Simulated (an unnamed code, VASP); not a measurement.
MgSe in VASP and in the unnamed code

The input POSCAR:

```
MgSe
1.0
    0.0000000000      2.9689276942      2.9689276942
    2.9689276942      0.0000000000      2.9689276942
    2.9689276942      2.9689276942      0.0000000000
Se Mg
1 1
Direct
    0.7500000000      0.7500000000      0.7500000000
    0.0000000000      0.0000000000      0.0000000000
```

INCAR.step1

```
SYSTEM = MgSe
ALGO = Normal
EDIFF = 1E-5
ENCUT = 660
GGA = PE
GGA_COMPAT = .False.
ISMEAR = -5
LASPH = .True.
LCHARG = .False.
LREAL = .False.
LWAVE = .True.
NBANDS = 11
NELM = 120
PREC = Accurate
SIGMA = 0.05
```

Contents of INCAR.step2:

```
SYSTEM = MgSe
ALGO = Normal
EDIFF = 1E-6
ENCUT = 660
GGA_COMPAT = .False.
ISIF = 2
ISMEAR = -5
ISTART = 1
IVDW = 12
LASPH = .True.
LCHARG = .False.
LMIXTAU = .True.
LREAL = .False.
LWAVE = .False.
METAGGA = R2SCAN
NBANDS = 11
NELM = 120
PREC = Accurate
SIGMA = 0.05
VDW_A1 = 0.49484001
VDW_A2 = 5.73083694
VDW_S6 = 1.0
VDW_S8 = 0.78981345
```

The input KPOINTS:

```
k-points
0
Gamma
  8 8 8
  0 0 0
```

File input.yaml:

```yaml
crystal:
  lattice:
    - [0.0, 2.9689276942, 2.9689276942]
    - [2.9689276942, 0.0, 2.9689276942]
    - [2.9689276942, 2.9689276942, 0.0]
  atoms:
    - { symbol: Se, position: [0.75, 0.75, 0.75] }
    - { symbol: Mg, position: [0.0, 0.0, 0.0] }
hamiltonian:
  xc: r2scan
  pseudopotentials: { kind: paw }
  dispersion: d3bj
kpoints:
  mp_grid: { grid: [8, 8, 8] }
scf:
  occupations: { method: tetrahedron }
  n_extra_bands: 6
output:
  forces: true
  stress: true
  dos: { projected: false, de: 0.05, nscf_kmesh: { grid: [12, 12, 12] } }
  write_density: true
  write_potential: true
  elf: true
  volumetric_format: npy
```

Alike in both runs: functional r2SCAN; dispersion D3(BJ); k mesh 8 × 8 × 8; occupations tetrahedron; no spin polarisation.

|  | VASP | unnamed code |
| --- | --- | --- |
| version | VASP 6.6.1 | unnamed code |
| potentials or method | VASP PAW PBE potentials, release 64 (Se, Mg) | unnamed-code PAW |
| plane-wave cutoff (eV) | 660 | 500 |
| valence electrons in the cell | 8 | 26 |
| task | single point | density of states |

|  | VASP | unnamed code | unnamed code less VASP |
| --- | --- | --- | --- |
| gap on the k mesh at the Fermi level (eV) | 3.34 | 3.36 | +0.016 |
| least direct gap on the mesh (eV) | 3.34 | 3.36 | +0.016 |
| pressure (GPa) | -0.8 | -0.6 | +0.21 |

VASP's potentials were made for PBE, not for r2SCAN. VASP's potentials hold 8 valence electrons a cell and the unnamed code's 26, so a difference there can come from the potentials and not from the codes.

How long it took:

- unnamed code: 7.3 s of wall time on 1 thread of an Intel Xeon at 2.3 GHz, started by `dft run input.yaml --threads 1 --pin off --max-ram 3584MiB --backend cpu --events-out ev --progress --plain --runs-dir out`.

Each time is that of a single run on a host shared with other jobs, which can slow it. A run may also have computed things that aren't shown. The unnamed code was a development build. These times show the scale of the cost.
